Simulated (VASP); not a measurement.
GdIn, 2 atoms in the cell. The structure is cubic, space group Pm-3m (No. 221). Conventional cell: a = 3.741 Å, b = 3.741 Å, c = 3.741 Å, α = 90.00°, β = 90.00°, γ = 90.00°. Within 4.3 Å of Gd (site symmetry m-3m) lie 8 In at 3.24 Å and 6 Gd at 3.74 Å. In (site symmetry m-3m) has 8 Gd at 3.24 Å and 6 In at 3.74 Å within 4.3 Å. 

| Property | Result |
| --- | --- |
| Program | VASP 6.6.1 |
| Task | single point |
| Functional | PBEsol |
| Potentials or basis | VASP PAW PBE potentials, release 64 (Gd, In_d) |
| Cutoff | 600 eV |
| k mesh | 8 × 8 × 8 |
| Occupations | gaussian, width 0.05 eV |
| Spin | collinear spin, ferromagnetic start |
| Starting moments | [7.69, 0.0] μB |
| Dipole correction | no |
| Further INCAR settings | ALGO = Normal; EDIFF = 1e-06; NBANDS = 26 |

Potentials or basis: VASP PAW PBE potentials, release 64 (Gd, In_d).

Run with:

```console
$ cat potpaw_PBE.64/Gd/POTCAR potpaw_PBE.64/In_d/POTCAR > POTCAR
$ mpirun -np 1 vasp_std > vasp.out
```

Hardware: 1 thread of Intel(R) Xeon(R) Processor (Emerald Rapids), on a shared host.

Task: How long does it take, and how much memory?

Result: Run time: 4.6 min on 1 thread of Intel(R) Xeon(R) Processor (Emerald Rapids) (shared host), peak memory 0.27 GiB. Counts: scf iterations 34, k points 35.
